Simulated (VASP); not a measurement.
# AlN (P6_3mc) in VASP: notebook

AlN is run at these levels: HSE06; tasks: single point.

Everything below comes from runs of VASP 6.6.1. Logs are shortened: lines on timing, memory, paths and dates and some standing lists are left out, and cuts for length are marked.

### Step 1. The cell of the first run

It takes space group P6_3mc (No. 186, hexagonal). The conventional cell has a = 3.013 Å, b = 3.013 Å, c = 5.055 Å, α = 90.00°, β = 90.00°, γ = 120.00°. Al (site symmetry 3m) has 4 N at 1.85 to 1.89 Å within 2.5 Å. Within 2.5 Å of N (site symmetry 3m) lie 4 Al at 1.85 to 1.89 Å.

### Step 2. Single point, HSE06 (epitaxial xy strain -3.0%)

Contents of POSCAR:

```
AlN
1.0
    3.0134929473      0.0000000000      0.0000000000
   -1.5067464737      2.6097614465      0.0000000000
    0.0000000000      0.0000000000      5.0552598136
Al N
2 2
Direct
    0.3333333333      0.6666666667      0.0007001095
    0.6666666667      0.3333333333      0.5007001095
    0.3333333333      0.6666666667      0.3742998905
    0.6666666667      0.3333333333      0.8742998905
```

Contents of INCAR.step1:

```
SYSTEM = AlN
ALGO = Normal
EDIFF = 1E-5
ENCUT = 520
GGA = PE
ISIF = 2
ISMEAR = 0
LASPH = .True.
LCHARG = .False.
LREAL = .False.
LWAVE = .True.
NBANDS = 16
NELM = 60
PREC = Accurate
SIGMA = 0.01
```

Contents of INCAR.step2:

```
SYSTEM = AlN
ALGO = Normal
EDIFF = 1E-6
ENCUT = 520
GGA = PE
HFSCREEN = 0.2079
ISIF = 2
ISMEAR = 0
ISTART = 1
LASPH = .True.
LCHARG = .False.
LHFCALC = .True.
LREAL = .False.
LWAVE = .False.
NBANDS = 16
NELM = 60
PREC = Accurate
PRECFOCK = Normal
SIGMA = 0.01
```

Contents of KPOINTS:

```
k-points
0
Gamma
  6 6 4
  0 0 0
```

Potentials or basis: VASP PAW PBE potentials, release 64 (Al, N).

Command:

```bash
> cat potpaw_PBE.64/Al/POTCAR potpaw_PBE.64/N/POTCAR > POTCAR
> cp INCAR.step1 INCAR
> mpirun -np 1 vasp_std > vasp.out
> cp INCAR.step2 INCAR
> mpirun -np 1 vasp_std > vasp.out
```

OUTCAR:

```text
SYSTEM = AlN
   EDIFF = 1E-6
   ENCUT = 520
   GGA = PE
   HFSCREEN = 0.2079
   ISIF = 2
   ISMEAR = 0
   ISTART = 1
   LASPH = .True.
   LHFCALC = .True.
   LREAL = .False.
   NELM = 60
   PREC = Accurate
   PRECFOCK = Normal

 ion  position               nearest neighbor table
   1  0.333  0.667  0.001-   4 1.85   4 1.85   4 1.85   3 1.89   2 3.07   2 3.07   2 3.07   2 3.07
                             2 3.07   2 3.07
   2  0.667  0.333  0.501-   3 1.85   3 1.85   3 1.85   4 1.89   1 3.07   1 3.07   1 3.07   1 3.07
                             1 3.07   1 3.07
   3  0.333  0.667  0.374-   2 1.85   2 1.85   2 1.85   1 1.89
   4  0.667  0.333  0.874-   1 1.85   1 1.85   1 1.85   2 1.89

  LATTYP: Found a hexagonal cell.
 ALAT       =     3.0134929473
 C/A-ratio  =     1.6775416110

  Lattice vectors:

 A1 = (   3.0134929473,   0.0000000000,   0.0000000000)
 A2 = (  -1.5067464737,   2.6097614465,   0.0000000000)
 A3 = (   0.0000000000,   0.0000000000,   5.0552598136)

Analysis of symmetry for initial positions (statically):
=====================================================================
 Subroutine PRICEL returns:
 Original cell was already a primitive cell.

 Routine SETGRP: Setting up the symmetry group for a
 hexagonal supercell.

 Subroutine GETGRP returns: Found 12 space group operations
 (whereof  6 operations were pure point group operations)
 out of a pool of 24 trial point group operations.

The static configuration has the point symmetry C_3v.
 The point group associated with its full space group is C_6v.

Analysis of symmetry for dynamics (positions and initial velocities):
=====================================================================
 Subroutine PRICEL returns:
 Original cell was already a primitive cell.

 Routine SETGRP: Setting up the symmetry group for a
 hexagonal supercell.

 Subroutine GETGRP returns: Found 12 space group operations
 (whereof  6 operations were pure point group operations)
 out of a pool of 24 trial point group operations.

The dynamic configuration has the point symmetry C_3v.
 The point group associated with its full space group is C_6v.

 Subroutine INISYM returns: Found 12 space group operations
 (whereof  6 operations are pure point group operations),
 and found     1 'primitive' translations

[... 103 lines left out ...]
   TEBEG  =    0.0;   TEEND  =   0.0 temperature during run
   PSTRESS=    0.0 pullay stress
   NELECT =      16.0000    total number of electrons
   NUPDOWN=      -1.0000    fix difference up-down
   EMIN   =  10.00;   EMAX   =-10.00  energy-range for DOS
   EFERMI =   0.00;   METHOD = LEGACY
   ISMEAR =     0;   SIGMA  =   0.01  broadening in eV -4-tet -1-fermi 0-gaus
   EFERMI_NEDOS =   21; number of points for ismear=-14 and -15
   IALGO  =     38    algorithm
   IMIX   =      1    mixing-type and parameters
     AMIX     =   0.40;   BMIX     =  1.00
     AMIX_MAG =   1.60;   BMIX_MAG =  1.00
  volume/ion in A,a.u.               =       9.94        67.07
  Fermi-wavevector in a.u.,A,eV,Ry     =   1.208676  2.284067 19.876729  1.460898
  Thomas-Fermi vector in A             =   2.344277
   LORBIT       =      0    0 simple, 1 ext, 2 COOP (PROOUT), +10 PAW based schemes
   GGA     = PE    functional components
   LHFCALC =     T    Hartree Fock is set to
   PRECFOCK=normal    Normal, Fast or Accurate (Low or Medium for compatibility)
   ENCUT4O =  -1.0   cutoff for four orbital integrals eV
   NKREDX  =     1    reduce k-point grid by
   NKREDY  =     1    reduce k-point grid by
   NKREDZ  =     1    reduce k-point grid by
   AEXX    =    0.2500 exact exchange contribution
   HFSCREEN=    0.2079 screening length (either q_TF or 0.3 A-1)
   HFSCREENC=   0.2079 screening length for correlation (either q_TF or 0.3 A-1)
   ENCUTFOCK=  -1.0 apply spherical cutoff to Coloumb kernel
   IVDW    =     0    specifies the selected vdW correction
   LEPSILON=     F    determine dielectric tensor
   LRPA    =     F    only Hartree local field effects (RPA)
 non-spin polarized calculation
 Gauss-broadening in eV      SIGMA  =   0.01
  energy-cutoff  :      520.00
  volume of cell :       39.76
 maximum number of plane-waves:      1099
 NGX is ok and might be reduce to    24

 number of electron      16.0000004 magnetization

 Free energy of the ion-electron system (eV)
  ---------------------------------------------------
  ext. energy  EPLUGINS =         0.00000000
  ---------------------------------------------------
  free energy    TOTEN  =       -34.77884613 eV

  energy without entropy =      -34.77884613  energy(sigma->0) =      -34.77884613

 E-fermi :   5.7299     XC(G=0):  -9.1667

 val. band max:        5.6023046728   @ k =   0.0000   0.0000   0.0000
 cond. band min:      11.6416999719   @ k =   0.0000   0.0000   0.0000
 fundamental gap:      6.0393952991
 Fermi energy:         5.7299162185

 k-point     1 :       0.0000    0.0000    0.0000
  band No.  band energies     occupation
      1     -11.2982      2.00000
      2      -9.0559      2.00000
      3      -1.2109      2.00000
      4       5.0035      2.00000
      5       5.0035      2.00000
      6       5.4019      2.00000
[... 376 lines left out ...]
      3       0.4485      2.00000
      4       0.4485      2.00000
      5       1.3457      2.00000
      6       1.3457      2.00000
[... 8 lines left out ...]
     15      21.6689      0.00000
     16      21.6689      0.00000

------------------------ aborting loop because EDIFF is reached ----------------------------------------

  FORCE on cell =-STRESS in cart. coord.  units (eV):
  Direction    XX          YY          ZZ          XY          YZ          ZX
  --------------------------------------------------------------------------------------
  -------------------------------------------------------------------------------------
  Total        3.9129973      3.9129973     -0.2115361     -0.0000000     -0.0000000      0.0000000
  in kB      157.6905469    157.6905469     -8.5247276     -0.0000000     -0.0000000      0.0000000
  external PRESSURE =     102.2854554 kB  Pullay stress =       0.0000000 kB

 VOLUME and BASIS-vectors are now :
 -----------------------------------------------------------------------------
  energy-cutoff  :      520.00
  volume of cell :       39.76
      direct lattice vectors                 reciprocal lattice vectors
     3.013492947  0.000000000  0.000000000     0.331840830  0.191588392  0.000000000
    -1.506746474  2.609761446  0.000000000     0.000000000  0.383176785  0.000000000
     0.000000000  0.000000000  5.055259814     0.000000000  0.000000000  0.197813770

 POSITION                                       TOTAL-FORCE (eV/Angst)
 -----------------------------------------------------------------------------------
     -0.00000      1.73984      0.00354        -0.000000     -0.000000     -0.001301
      1.50675      0.86992      2.53117        -0.000000     -0.000000     -0.001301
     -0.00000      1.73984      1.89218         0.000000      0.000000      0.001301
      1.50675      0.86992      4.41981        -0.000000      0.000000      0.001301
 -----------------------------------------------------------------------------------
    total drift:                                0.000000     -0.000000      0.000307

  FREE ENERGIE OF THE ION-ELECTRON SYSTEM (eV)
  ---------------------------------------------------
  free  energy   TOTEN  =       -34.7788461313 eV

  energy  without entropy=      -34.7788461313  energy(sigma->0) =      -34.77884613
```

Run time: 44 min. Hardware: 1 thread of Intel Xeon Platinum 8259CL at 2.50GHz (Skylake/Cascade Lake), shared host; peak memory 0.26 GiB.

Results:

| Property | Result |
| --- | --- |
| Free energy | -34.7788 eV |
| Pressure | 10.2 GPa |
| Band gap on the k mesh | 6.04 eV |

Caveat: the cell differs from its parent crystal (epitaxial xy strain -3.0%); the stress differs along the axes, from -1 to 16 GPa; the PAW data sets were made with another functional, which shifts forces and pressure a little. A k mesh can miss the band edges.

### Step 3. Single point, HSE06 (epitaxial xy strain +1.5%)

Contents of POSCAR:

```
AlN
1.0
    3.1532941665      0.0000000000      0.0000000000
   -1.5766470833      2.7308328538      0.0000000000
    0.0000000000      0.0000000000      4.9360797712
Al N
2 2
Direct
    0.3333333333      0.6666666667     -0.0053356500
    0.6666666667      0.3333333333      0.4946643500
    0.3333333333      0.6666666667      0.3803356500
    0.6666666667      0.3333333333      0.8803356500
```

Contents of INCAR.step1:

```
SYSTEM = AlN
PREC = Accurate
ENCUT = 520
EDIFF = 1E-5
ISMEAR = 0
SIGMA = 0.01
LREAL = .False.
LASPH = .True.
NELM = 100
ALGO = Normal
ISIF = 2
LWAVE = .True.
LCHARG = .False.
NBANDS = 16
GGA = PE
```

Contents of INCAR.step2:

```
SYSTEM = AlN
PREC = Accurate
ENCUT = 520
EDIFF = 1E-6
ISMEAR = 0
SIGMA = 0.01
LREAL = .False.
LASPH = .True.
NELM = 100
ALGO = Normal
ISIF = 2
LWAVE = .False.
LCHARG = .False.
GGA = PE
LHFCALC = .True.
HFSCREEN = 0.2079
PRECFOCK = Normal
NBANDS = 16
ISTART = 1
```

Contents of KPOINTS:

```
Automatic mesh
0
Gamma
  6 6 4
  0 0 0
```

Potentials or basis: VASP PAW PBE potentials, release 64 (Al, N).

Command:

```bash
> cat potpaw_PBE.64/Al/POTCAR potpaw_PBE.64/N/POTCAR > POTCAR
> cp INCAR.step1 INCAR
> mpirun -np 1 vasp_std > vasp.out
> cp INCAR.step2 INCAR
> mpirun -np 1 vasp_std > vasp.out
```

OUTCAR:

```text
SYSTEM = AlN
   PREC = Accurate
   ENCUT = 520
   EDIFF = 1E-6
   ISMEAR = 0
   LREAL = .False.
   LASPH = .True.
   NELM = 100
   ISIF = 2
   GGA = PE
   LHFCALC = .True.
   HFSCREEN = 0.2079
   PRECFOCK = Normal
   ISTART = 1

 ion  position               nearest neighbor table
   1  0.333  0.667  0.995-   3 1.90   4 1.91   4 1.91   4 1.91   2 3.07   2 3.07   2 3.07   2 3.07
                             2 3.07   2 3.07
   2  0.667  0.333  0.495-   4 1.90   3 1.91   3 1.91   3 1.91   1 3.07   1 3.07   1 3.07   1 3.07
                             1 3.07   1 3.07
   3  0.333  0.667  0.380-   1 1.90   2 1.91   2 1.91   2 1.91
   4  0.667  0.333  0.880-   2 1.90   1 1.91   1 1.91   1 1.91

  LATTYP: Found a hexagonal cell.
 ALAT       =     3.1532941665
 C/A-ratio  =     1.5653724361

  Lattice vectors:

 A1 = (   3.1532941665,   0.0000000000,   0.0000000000)
 A2 = (  -1.5766470833,   2.7308328538,   0.0000000000)
 A3 = (   0.0000000000,   0.0000000000,   4.9360797712)

Analysis of symmetry for initial positions (statically):
=====================================================================
 Subroutine PRICEL returns:
 Original cell was already a primitive cell.

 Routine SETGRP: Setting up the symmetry group for a
 hexagonal supercell.

 Subroutine GETGRP returns: Found 12 space group operations
 (whereof  6 operations were pure point group operations)
 out of a pool of 24 trial point group operations.

The static configuration has the point symmetry C_3v.
 The point group associated with its full space group is C_6v.

Analysis of symmetry for dynamics (positions and initial velocities):
=====================================================================
 Subroutine PRICEL returns:
 Original cell was already a primitive cell.

 Routine SETGRP: Setting up the symmetry group for a
 hexagonal supercell.

[... 133 lines left out ...]
   ENCUT4O =  -1.0   cutoff for four orbital integrals eV
   NKREDX  =     1    reduce k-point grid by
   NKREDY  =     1    reduce k-point grid by
   NKREDZ  =     1    reduce k-point grid by
   AEXX    =    0.2500 exact exchange contribution
   HFSCREEN=    0.2079 screening length (either q_TF or 0.3 A-1)
   HFSCREENC=   0.2079 screening length for correlation (either q_TF or 0.3 A-1)
   ENCUTFOCK=  -1.0 apply spherical cutoff to Coloumb kernel
   IVDW    =     0    specifies the selected vdW correction
   LEPSILON=     F    determine dielectric tensor
   LRPA    =     F    only Hartree local field effects (RPA)
 non-spin polarized calculation
 Gauss-broadening in eV      SIGMA  =   0.01
  energy-cutoff  :      520.00
  volume of cell :       42.51
 maximum number of plane-waves:      1164
 NGX is ok and might be reduce to    24

 number of electron      16.0000001 magnetization

 Free energy of the ion-electron system (eV)
  ---------------------------------------------------
  ext. energy  EPLUGINS =         0.00000000
  ---------------------------------------------------
  free energy    TOTEN  =       -34.86420819 eV

  energy without entropy =      -34.86420819  energy(sigma->0) =      -34.86420819

 E-fermi :   5.2627     XC(G=0):  -8.9362

 val. band max:        5.2194869960   @ k =   0.0000   0.0000   0.0000
 cond. band min:      10.4868140587   @ k =   0.0000   0.0000   0.0000
 fundamental gap:      5.2673270627
 Fermi energy:         5.2627066546

 k-point     1 :       0.0000    0.0000    0.0000
  band No.  band energies     occupation
      1     -11.5099      2.00000
      2      -9.1785      2.00000
      3      -1.2558      2.00000
      4       4.0214      2.00000
      5       4.0214      2.00000
      6       4.8128      2.00000
[... 376 lines left out ...]
      3      -0.1809      2.00000
      4      -0.1809      2.00000
      5       0.9880      2.00000
      6       0.9880      2.00000
[... 8 lines left out ...]
     15      20.4788      0.00000
     16      20.4788      0.00000

------------------------ aborting loop because EDIFF is reached ----------------------------------------

  FORCE on cell =-STRESS in cart. coord.  units (eV):
  Direction    XX          YY          ZZ          XY          YZ          ZX
  --------------------------------------------------------------------------------------
  -------------------------------------------------------------------------------------
  Total       -2.0231496     -2.0231496     -0.2410062      0.0000000      0.0000000      0.0000000
  in kB      -76.2600011    -76.2600011     -9.0844165      0.0000000      0.0000000      0.0000000
  external PRESSURE =     -53.8681396 kB  Pullay stress =       0.0000000 kB

 VOLUME and BASIS-vectors are now :
 -----------------------------------------------------------------------------
  energy-cutoff  :      520.00
  volume of cell :       42.51
      direct lattice vectors                 reciprocal lattice vectors
     3.153294166  0.000000000  0.000000000     0.317128675  0.183094326  0.000000000
    -1.576647083  2.730832854  0.000000000     0.000000000  0.366188651  0.000000000
     0.000000000  0.000000000  4.936079771     0.000000000  0.000000000  0.202589919

 POSITION                                       TOTAL-FORCE (eV/Angst)
 -----------------------------------------------------------------------------------
     -0.00000      1.82056      4.90974        -0.000000      0.000000     -0.006917
      1.57665      0.91028      2.44170        -0.000000     -0.000000     -0.006917
     -0.00000      1.82056      1.87737        -0.000000     -0.000000      0.006917
      1.57665      0.91028      4.34541         0.000000     -0.000000      0.006917
 -----------------------------------------------------------------------------------
    total drift:                                0.000000     -0.000000     -0.000339

  FREE ENERGIE OF THE ION-ELECTRON SYSTEM (eV)
  ---------------------------------------------------
  free  energy   TOTEN  =       -34.8642081853 eV

  energy  without entropy=      -34.8642081853  energy(sigma->0) =      -34.86420819
```

It took 42 min on 1 thread of Intel Xeon Platinum 8259CL at 2.50GHz (Skylake/Cascade Lake), shared host; peak memory 0.26 GiB.

Results:

```
Free energy            : -34.8642 eV
Pressure               : -5.4 GPa
Largest force          : 0.007 eV/Å
Band gap on the k mesh : 5.27 eV
```

Forces in eV/Å, atoms in the order of the input:
```
Al   0.000  0.000 -0.007
Al   0.000  0.000 -0.007
N    0.000  0.000  0.007
N    0.000  0.000  0.007
```

Caveat: the cell differs from its parent crystal (epitaxial xy strain +1.5%); the stress differs along the axes, from -8 to -1 GPa; the PAW data sets were made with another functional, which shifts forces and pressure a little.
